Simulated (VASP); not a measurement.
## PbSe: single point with LDA

The system is PbSe.

```
CELL_PARAMETERS angstrom
0.00000 3.06000 3.06000
3.06000 0.00000 3.06000
3.06000 3.06000 0.00000
ATOMIC_POSITIONS crystal
Pb 0.00000 0.00000 0.00000
Se 0.50000 0.50000 0.50000
```

```
Program             : VASP 6.6.1
Task                : single point
Functional          : LDA
Potentials or basis : VASP PAW LDA potentials, release 64 (Pb_d, Se)
Cutoff              : 500 eV
k mesh              : 6 × 6 × 6
Occupations         : gaussian, width 0.1 eV
Spin                : no spin polarisation
```

- Pressure: -2.1 GPa
- Band gap on the k mesh: 0.16 eV

Levels at points of the mesh, in eV from the valence-band top:
```csv
k point,band 8,band 9,band 10,band 11,band 12,band 13
"(0.00, 0.00, 0.00)",-1.87,-1.87,-1.87,4.60,4.60,4.60
"(0.50, 0.00, 0.00)",-1.45,-1.45,0.00,0.16,1.61,1.61
"(0.50, 0.50, 0.00)",-5.02,-3.25,-3.25,3.61,5.51,5.51
```

Run time: 11 s on 1 thread of Intel Xeon 8481C (shared host), peak memory 0.15 GiB.

Caveat: spin-orbit coupling is left out, which moves the levels of the heavy elements. A k mesh can miss the band edges.
